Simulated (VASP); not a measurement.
# MnSe (Fm-3m) in VASP: further runs

Runs on MnSe. Level: LDA+U. Tasks: single point.

Program: VASP 6.6.1. These are calculated values, not measurements. Logs are shortened: lines on timing, memory, paths and dates and some standing lists are left out, and cuts for length are marked.

### 1 The cell of the first run

It takes space group Fm-3m (No. 225, cubic). The conventional cell has a = 5.440 Å, b = 5.440 Å, c = 5.440 Å, α = 90.00°, β = 90.00°, γ = 90.00°. Within 3.6 Å of Mn (site symmetry m-3m) lie 6 Se at 2.72 Å. Se (site symmetry m-3m) has 6 Mn at 2.72 Å within 3.6 Å.

### 2 Single point, LDA+U, collinear spin, ferromagnetic start

Contents of INCAR:

```
PREC = Accurate
ENCUT = 520
EDIFF = 1E-6
ISMEAR = -1
SIGMA = 0.1
LREAL = False
LASPH = True
NELM = 150
ALGO = Normal
ISIF = 2
LWAVE = False
LCHARG = False
ISPIN = 2
MAGMOM = 4 0
LORBIT = 11
LMAXMIX = 4
LDAU = True
LDAUTYPE = 2
LDAUL = 2 -1
LDAUU = 2 0
LDAUJ = 0 0
LDAUPRINT = 1
NBANDS = 20
```

Contents of KPOINTS:

```
Automatic mesh
0
Gamma
  11 11 11
```

Contents of POSCAR:

```
MnSe
1.0
    0.0000000000      2.7200000000      2.7200000000
    2.7200000000      0.0000000000      2.7200000000
    2.7200000000      2.7200000000      0.0000000000
Mn Se
1 1
Direct
    0.0000000000      0.0000000000      0.0000000000
    0.5000000000      0.5000000000      0.5000000000
```

Potentials or basis: VASP PAW LDA potentials, release 64 (Mn_pv, Se).

On the command line:

```console
$ cat potpaw_LDA.64/Mn_pv/POTCAR potpaw_LDA.64/Se/POTCAR > POTCAR
$ mpirun -np 1 vasp_std > vasp.out
```

OUTCAR:

```text
PREC = Accurate
   ENCUT = 520
   EDIFF = 1E-6
   ISMEAR = -1
   LREAL = False
   LASPH = True
   NELM = 150
   ISIF = 2
   ISPIN = 2
   LORBIT = 11

 ion  position               nearest neighbor table
   1  0.000  0.000  0.000-   2 2.72   2 2.72   2 2.72   2 2.72   2 2.72   2 2.72
   2  0.500  0.500  0.500-   1 2.72   1 2.72   1 2.72   1 2.72   1 2.72   1 2.72

  LATTYP: Found a face centered cubic cell.
 ALAT       =     5.4400000000

  Lattice vectors:

 A1 = (   0.0000000000,   2.7200000000,   2.7200000000)
 A2 = (   2.7200000000,   0.0000000000,   2.7200000000)
 A3 = (   2.7200000000,   2.7200000000,   0.0000000000)

Analysis of symmetry for initial positions (statically):
=====================================================================
 Subroutine PRICEL returns:
 Original cell was already a primitive cell.

 Routine SETGRP: Setting up the symmetry group for a
 face centered cubic supercell.

 Subroutine GETGRP returns: Found 48 space group operations
 (whereof 48 operations were pure point group operations)
 out of a pool of 48 trial point group operations.

The static configuration has the point symmetry O_h .

Analysis of symmetry for dynamics (positions and initial velocities):
=====================================================================
 Subroutine PRICEL returns:
 Original cell was already a primitive cell.

 Routine SETGRP: Setting up the symmetry group for a
 face centered cubic supercell.

 Subroutine GETGRP returns: Found 48 space group operations
 (whereof 48 operations were pure point group operations)
 out of a pool of 48 trial point group operations.

The dynamic configuration has the point symmetry O_h .

Analysis of structural, dynamic, and magnetic symmetry:
=====================================================================
 Subroutine PRICEL returns:
 Original cell was already a primitive cell.

 Routine SETGRP: Setting up the symmetry group for a
 face centered cubic supercell.

 Subroutine GETGRP returns: Found 48 space group operations
 (whereof 48 operations were pure point group operations)
 out of a pool of 48 trial point group operations.

The overall configuration has the point symmetry O_h .

 Subroutine INISYM returns: Found 48 space group operations
 (whereof 48 operations are pure point group operations),
 and found     1 'primitive' translations

----------------------------------------------------------------------------------------

                                     Primitive cell

  volume of cell :      40.2473

  direct lattice vectors                    reciprocal lattice vectors
     0.000000000  2.720000000  2.720000000    -0.183823529  0.183823529  0.183823529
     2.720000000  0.000000000  2.720000000     0.183823529 -0.183823529  0.183823529
     2.720000000  2.720000000  0.000000000     0.183823529  0.183823529 -0.183823529

  length of vectors
     3.846660890  3.846660890  3.846660890     0.318391693  0.318391693  0.318391693

  position of ions in fractional coordinates (direct lattice)
     0.000000000  0.000000000  0.000000000
     0.500000000  0.500000000  0.500000000

  ion indices of the primitive-cell ions
   primitive index   ion index
                 1           1
                 2           2

----------------------------------------------------------------------------------------

 KPOINTS: Automatic mesh

Automatic generation of k-mesh.
 Grid dimensions read from file:
 generate k-points for:   11   11   11
[... 57 lines left out ...]
   ICHARG =      2    charge: 1-file 2-atom 10-const
   ISPIN  =      2    spin polarized calculation?
   LNONCOLLINEAR =      F non collinear calculations
   LSORBIT =      F    spin-orbit coupling
   LASPH  =      T    aspherical Exc in radial PAW
   ENCUT  =  520.0 eV  38.22 Ry    6.18 a.u.   7.15  7.15  7.15*2*pi/ulx,y,z
   NELM   =    150;   NELMIN=  2; NELMDL= -5     # of ELM steps
   EDIFF  = 0.1E-05   stopping-criterion for ELM
   LREAL  =      F    real-space projection
   EDIFFG = 0.1E-04   stopping-criterion for IOM
   NSW    =      0    number of steps for IOM
   IBRION =     -1    ionic relax: 0-MD 1-quasi-New 2-CG
   NFREE  =      0    steps in history (QN), initial steepest desc. (CG)
   ISIF   =      2    stress and relaxation
   ISYM   =      2    0-nonsym 1-usesym 2-fastsym
   POTIM  = 0.5000    time-step for ionic-motion
   TEBEG  =    0.0;   TEEND  =   0.0 temperature during run
   PSTRESS=    0.0 pullay stress
   NELECT =      19.0000    total number of electrons
   NUPDOWN=      -1.0000    fix difference up-down
   EMIN   =  10.00;   EMAX   =-10.00  energy-range for DOS
   EFERMI =   0.00;   METHOD = LEGACY
   ISMEAR =    -1;   SIGMA  =   0.10  broadening in eV -4-tet -1-fermi 0-gaus
   EFERMI_NEDOS =   21; number of points for ismear=-14 and -15
   IALGO  =     38    algorithm
   IMIX   =      4    mixing-type and parameters
     AMIX     =   0.40;   BMIX     =  1.00
     AMIX_MAG =   1.60;   BMIX_MAG =  1.00
  volume/ion in A,a.u.               =      20.12       135.80
  Fermi-wavevector in a.u.,A,eV,Ry     =   1.274717  2.408866 22.108155  1.624904
  Thomas-Fermi vector in A             =   2.407469
   LORBIT       =     11    0 simple, 1 ext, 2 COOP (PROOUT), +10 PAW based schemes
 LDA+U is selected, type is set to LDAUTYPE =  2
   angular momentum for each species LDAUL =     2   -1
   U (eV)           for each species LDAUU =   2.0  0.0
   J (eV)           for each species LDAUJ =   0.0  0.0
   GGA     = CA    functional components
   LHFCALC =     F    Hartree Fock is set to
   AEXX    =    0.0000 exact exchange contribution
   IVDW    =     0    specifies the selected vdW correction
   LEPSILON=     F    determine dielectric tensor
   LRPA    =     F    only Hartree local field effects (RPA)
 spin polarized calculation
  energy-cutoff  :      520.00
  volume of cell :       40.25
 maximum number of plane-waves:      1096
 NGX is ok and might be reduce to    30

atom =   1  type =  1  l = 2

 onsite density matrix

spin component  1

  0.9230 -0.0000 -0.0000 -0.0000  0.0000
 -0.0000  0.9230  0.0000  0.0000  0.0000
 -0.0000  0.0000  0.9339  0.0000  0.0000
 -0.0000  0.0000  0.0000  0.9230 -0.0000
  0.0000  0.0000  0.0000 -0.0000  0.9339

spin component  2

  0.0315 -0.0000  0.0000 -0.0000 -0.0000
 -0.0000  0.0315 -0.0000 -0.0000 -0.0000
  0.0000 -0.0000  0.1024 -0.0000 -0.0000
 -0.0000 -0.0000 -0.0000  0.0315 -0.0000
 -0.0000 -0.0000 -0.0000 -0.0000  0.1024

 occupancies and eigenvectors

  o =  0.0315  v =  0.0000  0.0000  0.0000  0.0000  0.0000  1.0000  0.0000  0.0000  0.0000  0.0000      0.0000  0.0000  0.0000  0.0000  0.0000  0.0000  0.0000  0.0000  0.0000  0.0000
  o =  0.0315  v =  0.0000  0.0000  0.0000  0.0000  0.0000  0.0000 -0.9961 -0.0000 -0.0884 -0.0000      0.0000  0.0000  0.0000  0.0000  0.0000  0.0000  0.0000  0.0000  0.0000  0.0000
  o =  0.0315  v =  0.0000  0.0000  0.0000  0.0000  0.0000  0.0000  0.0884  0.0000 -0.9961  0.0000      0.0000  0.0000  0.0000  0.0000  0.0000  0.0000  0.0000  0.0000  0.0000  0.0000
  o =  0.1024  v =  0.0000  0.0000  0.0000  0.0000  0.0000  0.0000 -0.0000  0.9927  0.0000  0.1206      0.0000  0.0000  0.0000  0.0000  0.0000  0.0000  0.0000  0.0000  0.0000  0.0000
  o =  0.1024  v =  0.0000  0.0000  0.0000  0.0000  0.0000  0.0000 -0.0000 -0.1206  0.0000  0.9927      0.0000  0.0000  0.0000  0.0000  0.0000  0.0000  0.0000  0.0000  0.0000  0.0000
  o =  0.9230  v =  0.0000  0.0188  0.0000  0.9998  0.0000  0.0000  0.0000  0.0000  0.0000  0.0000      0.0000  0.0000  0.0000  0.0000  0.0000  0.0000  0.0000  0.0000  0.0000  0.0000
  o =  0.9230  v =  0.0000 -0.9998  0.0000  0.0188 -0.0000  0.0000  0.0000  0.0000  0.0000  0.0000      0.0000  0.0000  0.0000  0.0000  0.0000  0.0000  0.0000  0.0000  0.0000  0.0000
  o =  0.9230  v =  1.0000  0.0000  0.0000  0.0000  0.0000  0.0000  0.0000  0.0000  0.0000  0.0000      0.0000  0.0000  0.0000  0.0000  0.0000  0.0000  0.0000  0.0000  0.0000  0.0000
  o =  0.9339  v =  0.0000  0.0000  0.9992 -0.0000  0.0402  0.0000  0.0000  0.0000  0.0000  0.0000      0.0000  0.0000  0.0000  0.0000  0.0000  0.0000  0.0000  0.0000  0.0000  0.0000
  o =  0.9339  v =  0.0000  0.0000  0.0402  0.0000 -0.9992  0.0000  0.0000  0.0000  0.0000  0.0000      0.0000  0.0000  0.0000  0.0000  0.0000  0.0000  0.0000  0.0000  0.0000  0.0000

 number of electron      19.0000012 magnetization       4.8925053

 Free energy of the ion-electron system (eV)
  ---------------------------------------------------
  ext. energy  EPLUGINS =         0.00000000
  ---------------------------------------------------
  free energy    TOTEN  =       -13.36422114 eV

  energy without entropy =      -13.34818814  energy(sigma->0) =      -13.35620464

 E-fermi :   5.6214     XC(G=0): -10.6472

 val. band max:        5.5885065541   @ k =  -0.1818   0.1818   0.0000
 cond. band min:       5.6294647467   @ k =   0.2727   0.2727   0.0000
 fundamental gap:      0.0409581926
 Fermi energy:         5.6214030214

 spin component 1

 k-point     1 :       0.0000    0.0000    0.0000
  band No.  band energies     occupation
      1     -44.8442      1.00000
      2     -44.8442      1.00000
      3     -44.8442      1.00000
      4      -8.8526      1.00000
      5       1.3798      1.00000
      6       1.3798      1.00000
[... 1097 lines left out ...]
     19      18.7247      0.00000
     20      20.8569      0.00000

 [... further k-points ...]
[... 5 lines left out ...]
  --------------------------------------------------------------------------------------
  -------------------------------------------------------------------------------------
  Total       -1.0917953     -1.0917953     -1.0917953     -0.0000000      0.0000000     -0.0000000
  in kB      -43.4625396    -43.4625396    -43.4625396     -0.0000000      0.0000000     -0.0000000
  external PRESSURE =     -43.4625396 kB  Pullay stress =       0.0000000 kB

 VOLUME and BASIS-vectors are now :
 -----------------------------------------------------------------------------
  energy-cutoff  :      520.00
  volume of cell :       40.25
      direct lattice vectors                 reciprocal lattice vectors
     0.000000000  2.720000000  2.720000000    -0.183823529  0.183823529  0.183823529
     2.720000000  0.000000000  2.720000000     0.183823529 -0.183823529  0.183823529
     2.720000000  2.720000000  0.000000000     0.183823529  0.183823529 -0.183823529

 POSITION                                       TOTAL-FORCE (eV/Angst)
 -----------------------------------------------------------------------------------
      0.00000      0.00000      0.00000        -0.000000     -0.000000      0.000000
      2.72000      2.72000      2.72000         0.000000      0.000000      0.000000
 -----------------------------------------------------------------------------------
    total drift:                               -0.000000      0.000000      0.000000

  FREE ENERGIE OF THE ION-ELECTRON SYSTEM (eV)
  ---------------------------------------------------
  free  energy   TOTEN  =       -13.3642211443 eV

  energy  without entropy=      -13.3481881370  energy(sigma->0) =      -13.35620464

 total charge

# of ion       s       p       d       tot
------------------------------------------
    1        0.231   6.162   4.919  11.313
    2        1.449   2.415   0.028   3.892
--------------------------------------------------
tot          1.681   8.578   4.947  15.205

 magnetization (x)

# of ion       s       p       d       tot
------------------------------------------
    1        0.048   0.037   4.326   4.411
    2        0.021   0.082   0.014   0.117
--------------------------------------------------
tot          0.069   0.119   4.340   4.528
```

Run time: 46 s. Hardware: 1 thread of Intel Xeon Platinum 8559C (Emerald Rapids), shared host; peak memory 0.2 GiB.

What came out:

* Free energy: -13.3642 eV
* Pressure: -4.3 GPa
* Net moment: 4.89 μB per cell
* Site moments: Mn +4.41; Se +0.12 μB
* Valence electrons inside the program's atomic spheres: Mn 11.31; Se 3.89

Levels at points of the mesh, in eV from the Fermi level:
Spin up:
```
           k point  band 10  band 11  band 12  band 13  band 14  band 15
(0.00, 0.00, 0.00)    -1.41    -1.41    -1.41     0.97     8.12     8.12
```
Spin down:
```csv
k point,band 3,band 4,band 5,band 6,band 7,band 8,band 9,band 10,band 11,band 12
"(0.00, 0.00, 0.00)",-46.15,-14.20,-1.15,-1.15,-1.15,0.65,0.65,0.65,0.71,0.71
```

Eigenvalues of the final occupation matrices:
```csv
site,spin,trace,eigenvalues
site 1 d,1,4.64,0.92 0.92 0.92 0.93 0.93
site 1 d,2,0.30,0.03 0.03 0.03 0.10 0.10
```

Caveat: the cell stands under tension; a cell with one magnetic atom can't hold antiferromagnetic order, which such compounds often take.

### 3 Single point, LDA+U, collinear spin, ferromagnetic start

Contents of INCAR:

```
ALGO = Normal ; EDIFF = 1E-6
ENCUT = 520 ; ISIF = 2
ISMEAR = -1 ; ISPIN = 2
LASPH = True ; LCHARG = False
LDAU = True ; LDAUJ = 0 0
LDAUL = 2 -1 ; LDAUPRINT = 1
LDAUTYPE = 2 ; LDAUU = 4 0
LMAXMIX = 4 ; LORBIT = 11
LREAL = False ; LWAVE = False
MAGMOM = 4 0 ; NBANDS = 20
NELM = 150 ; PREC = Accurate
SIGMA = 0.1
```

Contents of KPOINTS:

```
k-points
0
Gamma
  11 11 11
```

POSCAR is that of step 2.

Potentials or basis: VASP PAW LDA potentials, release 64 (Mn_pv, Se).

On the command line:

```console
$ cat potpaw_LDA.64/Mn_pv/POTCAR potpaw_LDA.64/Se/POTCAR > POTCAR
$ mpirun -np 1 vasp_std > vasp.out
```

It took 52 s on 1 thread of Intel Xeon Platinum 8559C (Emerald Rapids), shared host; peak memory 0.2 GiB.

The run converged. Its results:

| Property | Result |
| --- | --- |
| Free energy | -12.8203 eV |
| Pressure | -1.9 GPa |
| Band gap on the k mesh | 0.30 eV (least direct gap 1.93 eV) |
| Net moment | 4.99 μB per cell |
| Site moments | Mn +4.55; Se +0.10 μB |
| Valence electrons inside the program's atomic spheres | Mn 11.30; Se 3.92 |

Levels at points of the mesh, in eV from the valence-band top:
Spin up:
```csv
k point,band 8,band 9,band 10,band 11,band 12,band 13,band 14,band 15,band 16,band 17
"(0.00, 0.00, 0.00)",-5.00,-5.00,-1.16,-1.16,-1.16,1.16,8.14,8.14,8.14,9.58
```
Spin down:
| k point | band 3 | band 4 | band 5 | band 6 | band 7 | band 8 | band 9 | band 10 | band 11 | band 12 |
| --- | --- | --- | --- | --- | --- | --- | --- | --- | --- | --- |
| (0.00, 0.00, 0.00) | -46.00 | -13.96 | -0.91 | -0.91 | -0.91 | 1.54 | 1.54 | 1.54 | 1.58 | 1.58 |

Eigenvalues of the final occupation matrices:
| site | spin | trace | eigenvalues |
| --- | --- | --- | --- |
| site 1 d | 1 | 4.69 | 0.93 0.93 0.93 0.95 0.95 |
| site 1 d | 2 | 0.22 | 0.02 0.02 0.02 0.08 0.08 |

Caveat: an odd mesh through Γ misses points on the zone boundary, where band edges can lie; a cell with one magnetic atom can't hold antiferromagnetic order, which such compounds often take.

### 4 Single point, LDA+U, collinear spin, ferromagnetic start

Contents of INCAR:

```
SYSTEM = MnSe
PREC     = Accurate       ! precision mode
ENCUT    = 520            ! plane-wave cutoff, eV
EDIFF    = 1E-7           ! SCF threshold, eV
ISMEAR   = -1             ! smearing method
SIGMA    = 0.1            ! smearing width, eV
LREAL    = .FALSE.        ! projectors in reciprocal space
LASPH    = .TRUE.         ! aspherical terms in the spheres
NELM     = 150            ! most SCF steps
ALGO     = Normal         ! electronic algorithm
ISIF     = 2              ! what is computed and relaxed
LWAVE    = .FALSE.        ! write WAVECAR
LCHARG   = .FALSE.        ! write CHGCAR
ISPIN    = 2              ! spin polarisation
MAGMOM   = 4 0            ! initial moments
LORBIT   = 11             ! projections on sites
LMAXMIX  = 4              ! l up to which the mixer works
LDAU     = .TRUE.         ! DFT+U
LDAUTYPE = 2            
LDAUL    = 2 -1           ! shell
LDAUU    = 6 0            ! U, eV
LDAUJ    = 0 0          
LDAUPRINT= 1            
NBANDS   = 20             ! bands
```

Contents of KPOINTS:

```
Automatic mesh
0
G
  11 11 11
  0 0 0
```

POSCAR is that of step 3.

On the command line:

```console
$ cat potpaw_LDA.64/Mn_pv/POTCAR potpaw_LDA.64/Se/POTCAR > POTCAR
$ mpirun -np 1 vasp_std > vasp.out
```

Run time: 50 s. Hardware: 1 thread of Intel Xeon Platinum 8559C (Emerald Rapids), shared host; peak memory 0.2 GiB.

Results (log left out):

```
Free energy                                           : -12.3681 eV
Pressure                                              : -0.6 GPa
Band gap on the k mesh                                : 0.57 eV (least direct gap 2.06 eV)
Net moment                                            : 5.00 μB per cell
Site moments                                          : Mn +4.62; Se +0.07 μB
Valence electrons inside the program's atomic spheres : Mn 11.29; Se 3.93
```

Levels at points of the mesh, in eV from the valence-band top:
Spin up:
```tsv
k point	band 10	band 11	band 12	band 13	band 14	band 15
(0.00, 0.00, 0.00)	-0.92	-0.92	-0.92	1.35	8.17	8.17
```
Spin down:
| k point | band 5 | band 6 | band 7 | band 8 | band 9 | band 10 |
| --- | --- | --- | --- | --- | --- | --- |
| (0.00, 0.00, 0.00) | -0.71 | -0.71 | -0.71 | 2.20 | 2.41 | 2.41 |

Eigenvalues of the final occupation matrices:
```csv
site,spin,trace,eigenvalues
site 1 d,1,4.73,0.94 0.94 0.94 0.96 0.96
site 1 d,2,0.17,0.01 0.01 0.01 0.07 0.07
```

Caveat: an odd mesh through Γ misses points on the zone boundary, where band edges can lie; a cell with one magnetic atom can't hold antiferromagnetic order, which such compounds often take.

### 5 The runs side by side

| U | gap on the mesh (eV) | pressure (GPa) | moment (μB) |
| --- | --- | --- | --- |
| Mn d U = 2.0 eV | none | -4.3 | 4.89 |
| Mn d U = 4.0 eV | 0.30 | -1.9 | 4.99 |
| Mn d U = 6.0 eV | 0.57 | -0.6 | 5.00 |

Alike in all rows: task single point; level LDA+U; potentials or basis VASP PAW LDA potentials, release 64 (Mn_pv, Se); spin collinear, ferromagnetic start; cell as given; k mesh 11 × 11 × 11; cutoff (eV) 520; smearing fermi-dirac 0.1 eV.

Caveats: a cell with one magnetic atom can't hold antiferromagnetic order, which such compounds often take; an odd mesh through Γ misses points on the zone boundary, where band edges can lie (at least some runs); the cell stands under tension (at least some runs).

Absolute energies hang on the potentials; compare differences alone.

The gap in the log of VASP goes by the Fermi energy; the results here count the filled bands.